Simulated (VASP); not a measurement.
Set up this calculation in VASP 6.6.1, as the native input.

```yaml
Task: single point
Functional: PBE
Potentials_or_basis: VASP PAW PBE potentials, release 64 (C)
Cutoff: 520 eV
k_mesh: 13 × 13 × 13
Occupations: fermi-dirac, width 0.05 eV
Spin: no spin polarisation
Dipole_correction: no
Further_INCAR_settings: ALGO = Normal; EDIFF = 1e-07; NBANDS = 11
```

The structure of C lies in POSCAR:

```
C
1.0
    0.0000000000      1.8208330871      1.8208330871
    1.8208330871      0.0000000000      1.8208330871
    1.8208330871      1.8208330871      0.0000000000
C
2
Direct
    0.0000000000      0.0000000000      0.0000000000
    0.2500000000      0.2500000000      0.2500000000
```

This cell differs from its parent crystal: volume scaled by 1.06.

The input as run:

INCAR

```
PREC = Accurate ; ENCUT = 520
EDIFF = 1E-7 ; ISMEAR = -1
SIGMA = 0.05 ; LREAL = False
LASPH = True ; NELM = 80
ALGO = Normal ; ISIF = 2
LWAVE = False ; LCHARG = True
GGA = PE ; LELF = True
LVHAR = True ; NBANDS = 11
```

KPOINTS

```
Automatic mesh
0
Gamma
  13 13 13
```

Potentials or basis: VASP PAW PBE potentials, release 64 (C).

Launch:

```console
$ cat potpaw_PBE.64/C/POTCAR > POTCAR
$ mpirun -np 1 vasp_std > vasp.out
```

Results of the run:

```yaml
Pressure: -22.2 GPa
Band_gap_on_the_k_mesh: 4.01 eV, indirect (least direct gap 5.42 eV)
```

It took 14 s on 1 thread of Intel Xeon 8259CL, with other jobs on the host, peak memory 0.12 GiB.
